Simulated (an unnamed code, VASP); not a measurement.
**InAs: VASP beside the unnamed code**

```xyz
2
Lattice="0.0000 2.7778 2.7778 2.7778 0.0000 2.7778 2.7778 2.7778 0.0000" Properties=species:S:1:pos:R:3 pbc="T T T"
In    2.9021    2.7778    2.7778
As   -0.1904    0.0000    0.0000
```

Change from the starting cell: mode 4 frozen in at -0.192 Å, equal normal strain along x, y and z -0.0083.

Alike in both runs: task single point; functional LDA; k mesh 14 × 14 × 14; occupations gaussian, width 0.15 eV; no spin polarisation.

|  | VASP | unnamed code |
| --- | --- | --- |
| version | VASP 6.6.1 | unnamed code |
| potentials or method | VASP PAW LDA potentials, release 64 (In_d, As), cutoff 500 eV | scalar-relativistic, plane waves, PAW |
| valence electrons in the cell | 18 | 28 |

|  | VASP | unnamed code | unnamed code less VASP |
| --- | --- | --- | --- |
| gap on the k mesh at the Fermi level (eV) | none | none | - |
| pressure (GPa) | 5.6 | 5.2 | -0.38 |
| traceless stress, the component that is largest in VASP (GPa) | 9.52 | 9.45 | -0.070 |
| rms of the force components (eV/Å) | 0.907 | 0.894 | -0.0133 |

LDA's correlation is that of Perdew and Zunger in VASP and of Perdew and Wang (1992) in the unnamed code. Atom by atom the forces differ by 0.013 eV/Å (rms over components). A gap of «none» marks a metal or a gap that the smearing closes. VASP's potentials hold 18 valence electrons a cell and the unnamed code's 28, so a difference there can come from the potentials and not from the codes.

Time and hardware:

|  | VASP | unnamed code |
| --- | --- | --- |
| wall time | not given | 47 s |
| run on | 1 core | 1 thread |
| processor | Intel Xeon 6975P-C | Arm Neoverse N1 |
| launch command | `mpirun -np 1 vasp_std > vasp.out` | `dft run input.yaml --threads 1 --pin off --max-ram 2048MiB --backend cpu --events-out ev --progress --plain --runs-dir out` |

Each time is that of a single run on a host shared with other jobs, which can slow it. A run may also have computed things that aren't shown. The unnamed code was a development build. These times show the scale of the cost.
